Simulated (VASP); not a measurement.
Runs of VASP 6.6.1 on TaC. The structure is that of space group Fm-3m (No. 225), or close to it. The cells are those of the table. 

```tsv
task	cell	k mesh	gap on the mesh (eV)	pressure (GPa)	relaxed volume (Å³/atom)
single point	a = 3.121 Å, angles 60.0°, 2 atoms	16 × 16 × 16	none	1.7	-
relaxation of cell and atoms	relaxed from a = 3.159 Å, angles 60.0°, 2 atoms	8 × 8 × 8	none	-0.3	(a)
single point	a = 3.121 Å, angles 60.0°, 2 atoms	8 × 8 × 8	none	1.7	-
relaxation of cell and atoms	relaxed from a = 3.121 Å, angles 60.0°, 2 atoms	16 × 16 × 16	none	0.0	10.80
```

Alike in all rows: level LDA; potentials or basis VASP PAW LDA potentials, release 64 (Ta_pv, C); no spin polarisation; cutoff (eV) 600; smearing gaussian 0.1 eV.

Fill in the values left out.

(a) 10.81.

Caveats: spin-orbit coupling is left out, which moves the levels of the heavy elements; an odd number of electrons without spin polarisation forces a metal; a magnetic or distorted state may lie lower.

A k mesh can miss the band edges, and the runs leave out spin-orbit coupling on Ta.

A gap of «none» marks levels without a gap at the run's occupations.

Wall time of the runs with 2 atoms in the input: LDA single point (2 runs), 5.9 to 25 s each; LDA cell relaxation (2 runs), 12 to 40 s each. They ran on one MPI rank of Intel Xeon 6975P-C (Granite Rapids). Launch command: `mpirun -np 1 vasp_std > vasp.out`. The times give a sense of scale, and aren't a controlled comparison. The hosts were shared, so the times are rough.
